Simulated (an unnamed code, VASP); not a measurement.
**One calculation of IrS, two programs**

```xyz
2
Lattice="3.5356 0.0000 0.0000 -1.7678 3.0619 0.0000 0.0000 0.0000 4.4029" Properties=species:S:1:pos:R:3 pbc="T T T"
Ir    0.0000    0.0000    2.2014
S     1.7678    1.0206    0.0000
```

Change from the starting cell: volume scaled by 1.04.

Alike in both runs: task single point; functional PBE; k mesh 9 × 9 × 6; occupations fermi-dirac, width 0.05 eV; no spin polarisation.

|  | VASP | unnamed code |
| --- | --- | --- |
| version | VASP 6.6.1 | unnamed code |
| potentials or method | VASP PAW PBE potentials, release 64 (Ir, S), cutoff 500 eV | all-electron LAPW, scalar-relativistic |

VASP gave:

| Property | Result |
| --- | --- |
| gap on the k mesh at the Fermi level (eV) | none |
| pressure (GPa) | -27.2 |
| traceless stress, the component that is largest in VASP (GPa) | -7.16 |

Q: What did the unnamed code give for the same quantities?

A: gap on the k mesh at the Fermi level (eV): none; pressure (GPa): -27.2; traceless stress, the component that is largest in VASP (GPa): -7.11.

A gap of «none» marks a metal or a gap that the smearing closes. The unnamed code ran all-electron here, and VASP with PAW potentials.

Neither program's run includes spin-orbit coupling.

Cost of the runs:

|  | VASP | unnamed code |
| --- | --- | --- |
| wall time | not given | 16 s |
| run on | 1 core | 1 thread |
| processor | Intel Xeon 8259CL | Arm Neoverse V2 |
| launch command | `mpirun -np 1 vasp_std > vasp.out` | `dft run input.yaml --threads 1 --pin off --max-ram 3072MiB --backend cpu --events-out ev --progress --plain --runs-dir out` |

Each run was timed once on a shared host, so it is rough. A time includes anything else that the run computed. The unnamed code was a development build. These times show the scale of the cost.
